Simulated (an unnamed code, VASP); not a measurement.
# One calculation of SnSe, two programs

The input POSCAR:

```
SnSe
1.0
    4.2853274200      0.0000000000      0.0000000000
    0.0000000000      4.2853274200      0.0000000000
    0.0000000000      0.0000000000     10.9906921300
Sn Se
2 2
Direct
    0.5000000000      0.0000000000      0.3722291100
    0.0000000000      0.5000000000      0.6277708900
    0.5000000000      0.0000000000      0.6160394900
    0.0000000000      0.5000000000      0.3839605100
```

Contents of INCAR.step1:

```
SYSTEM = SnSe
  ALGO = All
  EDIFF = 1E-5
  ENCUT = 450
  GGA = PE
  GGA_COMPAT = .FALSE.
  ISEARCH = 1
  ISIF = 2
  ISMEAR = 0
  KPAR = 4
  LASPH = .TRUE.
  LCHARG = .FALSE.
  LREAL = .FALSE.
  LWAVE = .TRUE.
  NBANDS = 28
  NELM = 300
  PREC = Accurate
  SIGMA = 0.01
```

The input INCAR.step2:

```
SYSTEM = SnSe
  AEXX = 0.2
  AGGAC = 0.81
  AGGAX = 0.72
  ALDAC = 0.19
  ALGO = All
  EDIFF = 1E-6
  ENCUT = 450
  GGA = B3
  GGA_COMPAT = .FALSE.
  ISEARCH = 1
  ISIF = 2
  ISMEAR = 0
  ISTART = 1
  KPAR = 4
  LASPH = .TRUE.
  LCHARG = .FALSE.
  LHFCALC = .TRUE.
  LREAL = .FALSE.
  LWAVE = .FALSE.
  NBANDS = 28
  NELM = 300
  PREC = Accurate
  PRECFOCK = Normal
  SIGMA = 0.01
```

File KPOINTS:

```
k-points
0
G
  4 4 2
  0 0 0
```

Input for the unnamed code:

```yaml
crystal:
  lattice:
    - [4.28532742, 0.0, 0.0]
    - [0.0, 4.28532742, 0.0]
    - [0.0, 0.0, 10.99069213]
  atoms:
    - { symbol: Sn, position: [0.5, 0.0, 0.37222911] }
    - { symbol: Sn, position: [0.0, 0.5, 0.62777089] }
    - { symbol: Se, position: [0.5, 0.0, 0.61603949] }
    - { symbol: Se, position: [0.0, 0.5, 0.38396051] }
kpoints:
  mp_grid:
    grid: [4, 4, 2]
hamiltonian:
  xc: b3lyp
scf:
  occupations:
    method: fixed
output:
  eigenvalues: true
```

Alike in both runs: task single point; functional B3LYP; k mesh 4 × 4 × 2; no spin polarisation.

```csv
,VASP,unnamed code
version,VASP 6.6.1,unnamed code
potentials or method,"VASP PAW PBE potentials, release 64 (Sn_d, Se), cutoff 450 eV","plane waves, PAW"
occupations,"gaussian, width 0.01 eV",fixed
valence electrons in the cell,40,60
```

```tsv
	VASP	unnamed code	unnamed code less VASP
gap on the k mesh at the Fermi level (eV)	2.50	2.50	+0.002
```

VASP's potentials were made for PBE, not for B3LYP. VASP's potentials hold 40 valence electrons a cell and the unnamed code's 60, so a difference there can come from the potentials and not from the codes.
